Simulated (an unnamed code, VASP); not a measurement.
One calculation of LaF2, two programs

File INCAR:

```
SYSTEM = LaF2
PREC     = Accurate       ! precision mode
ENCUT    = 520            ! plane-wave cutoff, eV
EDIFF    = 1E-7           ! SCF threshold, eV
ISMEAR   = 0              ! smearing method
SIGMA    = 0.05           ! smearing width, eV
LREAL    = .False.        ! projectors in reciprocal space
LASPH    = .True.         ! aspherical terms in the spheres
NELM     = 80             ! most SCF steps
ALGO     = Normal         ! electronic algorithm
ISIF     = 2              ! what is computed and relaxed
LWAVE    = .False.        ! write WAVECAR
LCHARG   = .False.        ! write CHGCAR
GGA      = PE             ! functional
NBANDS   = 20             ! bands
```

KPOINTS

```
regular mesh
0
Gamma
  10 10 6
  0 0 0
```

Contents of POSCAR:

```
LaF2
1.0
    3.6464724592      0.0107075819     -0.0336035002
   -1.8139631917      3.1654939740      0.0147901279
   -0.0515615054     -0.0035641573      5.6463415702
La F
1 2
Direct
    0.0710480889      0.0832940971     -0.0058672120
    0.2815898070      0.5480721828      0.2372549045
    0.6473621041      0.3686337201      0.7686123075
```

Input for the unnamed code:

```yaml
crystal:
  lattice:
    - [3.6464724592, 0.0107075819, -0.0336035002]
    - [-1.8139631917, 3.165493974, 0.0147901279]
    - [-0.0515615054, -0.0035641573, 5.6463415702]
  atoms:
    - { symbol: La, position: [0.0710480889, 0.0832940971, -0.005867212] }
    - { symbol: F, position: [0.281589807, 0.5480721828, 0.2372549045] }
    - { symbol: F, position: [0.6473621041, 0.3686337201, 0.7686123075] }
basis:
  ecutwfc: 420
  ecutrho_ratio: 4
kpoints:
  mp_grid: { grid: [10, 10, 6] }
hamiltonian:
  xc: pbe
scf:
  occupations: { method: gaussian, width: 0.05 }
output:
  forces: true
  stress: true
  eigenvalues: true
```

Change from the starting cell: all atoms moved at random (sigma 0.15 Å), cell strained at random (1 %).

Alike in both runs: task single point; functional PBE; k mesh 10 × 10 × 6; occupations gaussian, width 0.05 eV; no spin polarisation.

```csv
,VASP,unnamed code
version,VASP 6.6.1,unnamed code
potentials or method,"VASP PAW PBE potentials, release 64 (La, F), cutoff 520 eV","scalar-relativistic, plane waves, PAW"
valence electrons in the cell,25,25
```

|  | VASP | unnamed code | unnamed code less VASP |
| --- | --- | --- | --- |
| gap on the k mesh at the Fermi level (eV) | none | none | - |
| pressure (GPa) | 9.5 | 9.8 | +0.22 |
| traceless stress, the component that is largest in VASP (GPa) | 7.11 | 7.09 | -0.014 |
| rms of the force components (eV/Å) | 1.826 | 1.815 | -0.0106 |

Atom by atom the forces differ by 0.011 eV/Å (rms over components). A gap of «none» marks a metal or a gap that the smearing closes.

Spin-orbit coupling is off throughout.

How long it took:

- unnamed code: 13 s of wall time on 2 threads of an Arm Neoverse V2, started by `dft run input.yaml --threads 2 --pin off --max-ram 2662MiB --backend cpu --events-out ev --progress --plain --runs-dir out`.

Each run was timed once on a shared host, so it is rough. A run may also have computed things that aren't shown. The unnamed code was a development build. These times show the scale of the cost.
